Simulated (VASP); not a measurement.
Crystal: BaHf3O2.

```
Ba Hf O
1.0
     3.06713    0.00000    0.00000
     0.00000    3.06713    0.00000
     0.00000    0.00000   12.38450
Ba Hf O
1 3 2
Direct
  0.50000 0.50000 0.50000
  0.00000 0.00000 0.00000
  0.00000 0.00000 0.76171
  0.00000 0.00000 0.23829
  0.50000 0.50000 0.72744
  0.50000 0.50000 0.27256
```

The cell was generated, and may not be a known phase.

* Program: VASP 6.6.1
* Task: relaxation of cell and atoms
* Functional: PBE
* Potentials or basis: VASP PAW PBE potentials, release 64 (Ba_sv, Hf_pv, O)
* Cutoff: 600 eV
* k mesh: 12 × 12 × 4
* Occupations: gaussian, width 0.1 eV
* Spin: no spin polarisation

At the start: pressure 0.0 GPa; volume 19.42 Å³/atom.

Problem. Where does the relaxation end?

Solution. Over 15 steps the energy falls by 3.3 meV/atom and the volume is 19.52 Å³/atom (+0.5 %); space group P4/mmm (No. 123, to 0.1 Å) before and after.

The path:
```tsv
step	energy change (eV)	largest force (eV/Å)	pressure (GPa)	volume (Å³)
1	0.0000	0.1802	0.02	116.50
2	-0.0035	0.1699	-0.05	116.54
3	-0.0077	0.1313	-0.27	116.65
4	-0.0091	0.1193	-0.19	116.59
5	-0.0126	0.0925	0.07	116.41
6	-0.0155	0.0766	0.58	116.06
7	-0.0177	0.0647	0.33	116.44
8	-0.0192	0.0432	-0.09	117.11
9	-0.0192	0.0422	-0.10	117.13
10	-0.0194	0.0349	-0.01	117.06
11	-0.0194	0.0300	0.05	117.01
12	-0.0195	0.0250	0.03	117.03
13	-0.0197	0.0116	-0.04	117.09
14	-0.0196	0.0222	-0.17	117.21
15	-0.0198	0.0094	-0.08	117.13
```

Final structure:
```cif
data_structure
_symmetry_space_group_name_H-M 'P 1'
_symmetry_Int_Tables_number 1
_cell_length_a 3.0788
_cell_length_b 3.0788
_cell_length_c 12.3564
_cell_angle_alpha 90.000
_cell_angle_beta 90.000
_cell_angle_gamma 90.000
_cell_volume 117.13
loop_
_atom_site_label
_atom_site_type_symbol
_atom_site_fract_x
_atom_site_fract_y
_atom_site_fract_z
_atom_site_occupancy
Ba1 Ba 0.50000 0.50000 0.50000 1
Hf1 Hf 0.00000 0.00000 0.00000 1
Hf2 Hf 0.00000 0.00000 0.75917 1
Hf3 Hf 0.00000 0.00000 0.24083 1
O1 O 0.50000 0.50000 0.73452 1
O2 O 0.50000 0.50000 0.26548 1
```

Time and hardware: the PBE cell relaxation behind this (6 atoms in its input) took 39 min of wall time on one MPI rank of AMD EPYC 9R45 (Zen 5). Command: `mpirun -np 1 vasp_std > vasp.out`. The host was shared with other jobs, which can slow a run.
